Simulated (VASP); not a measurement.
Set up this calculation in VASP 6.6.1, as the native input.

- Task: single point
- Functional: PBE
- Potentials or basis: VASP PAW PBE potentials, release 64 (Rb_sv, La, Sn_d)
- Cutoff: 500 eV
- k mesh: 3 × 3 × 3
- Occupations: gaussian, width 0.2 eV
- Spin: no spin polarisation
- Dipole correction: no
- Further INCAR settings: ALGO = Normal; EDIFF = 1e-06; NBANDS = 39

The structure of RbLaSn3 lies in POSCAR:

```
RbLaSn3
1.0
    4.4893420443     -3.4743202113      0.0000000000
    4.4893420443      3.4743202113      0.0000000000
    0.0000000000      0.0000000000      6.3255332075
Rb La Sn
1 1 3
Direct
    0.0000000000      0.0000000000      0.5000000000
    0.5000000000      0.5000000000      0.5000000000
    0.3326158927      0.3326158927      0.0000000000
    0.6673841073      0.6673841073      0.0000000000
    0.0000000000      0.0000000000      0.0000000000
```

The cell was generated, and may not be a known phase.

One way to write it, as run:

INCAR

```
SYSTEM = RbLaSn3
PREC = Accurate
ENCUT = 500
EDIFF = 1E-6
ISMEAR = 0
SIGMA = 0.2
LREAL = .False.
LASPH = .True.
NELM = 200
ALGO = Normal
ISIF = 2
LWAVE = .False.
LCHARG = .True.
GGA = PE
LELF = .True.
LVHAR = .True.
NBANDS = 39
GGA_COMPAT = .False.
LMAXMIX = 6
```

KPOINTS

```
regular mesh
0
Gamma
  3 3 3
  0 0 0
```

Potentials or basis: VASP PAW PBE potentials, release 64 (Rb_sv, La, Sn_d).

The run is started by

```sh
$ cat potpaw_PBE.64/Rb_sv/POTCAR potpaw_PBE.64/La/POTCAR potpaw_PBE.64/Sn_d/POTCAR > POTCAR
$ mpirun -np 1 vasp_std > vasp.out
```

It gave:

The pressure is 0.1 GPa, the largest force is 0.040 eV/Å and the band gap on the k mesh is zero (bands 31 and 32 overlap by 0.66 eV).

Caveat: the k points lie up to 0.38 Å⁻¹ apart, too coarse for converged energies and pressures of a metal; spin-orbit coupling is left out, which moves the levels of the heavy elements.

Run time: 82 s on 1 thread of Intel Xeon 8481C, with other jobs on the host, peak memory 0.3 GiB.
